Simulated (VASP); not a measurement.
A run of VASP 6.6.1 is set up as follows.

Contents of INCAR:

```
  ALGO = Normal
  EDIFF = 1E-6
  ENCUT = 520
  GGA = PE
  ISIF = 2
  ISMEAR = 0
  LASPH = True
  LCHARG = True
  LELF = True
  LREAL = False
  LVHAR = True
  LWAVE = False
  NBANDS = 16
  NELM = 60
  PREC = Accurate
  SIGMA = 0.1
```

The input KPOINTS:

```
k-points
0
Gamma
  4 4 4
```

File POSCAR:

```
NaTe2
1.0
    3.0920763000     -3.0920763000      0.0000000000
    3.0920763000      3.0920763000      0.0000000000
   -1.5460381500      0.0000000000      4.4258655900
Na Te
1 2
Direct
    0.0000000000      0.0000000000      0.5000000000
    0.5000000000      0.0000000000      0.0000000000
    0.0000000000      0.5000000000      0.0000000000
```

Potentials or basis: VASP PAW PBE potentials, release 64 (Na_pv, Te).

Launch:

```bash
$ cat potpaw_PBE.64/Na_pv/POTCAR potpaw_PBE.64/Te/POTCAR > POTCAR
$ mpirun -np 1 vasp_std > vasp.out
```

Problem. What does it give for the pressure?

Solution. 8.4 GPa.

Problem. Estimate the band gap on the k mesh.

Solution. Zero (an odd number of electrons rules out a gap without spin polarisation).

Stress tensor (GPa, compression positive):
```
 4.92  0.00  3.41
 0.00  8.51  0.00
 3.41  0.00 11.86
```

Caveat: the k points lie up to 0.37 Å⁻¹ apart, too coarse for converged energies and pressures of a metal; spin-orbit coupling is left out, which moves the levels of the heavy elements; an odd number of electrons without spin polarisation forces a metal; a magnetic or distorted state may lie lower.

Run time: the PBE single point behind this (3 atoms in its input) needed 17 s of wall time on one MPI rank of Intel Xeon 6975P-C (Granite Rapids). The host was shared with other jobs, which can slow a run.
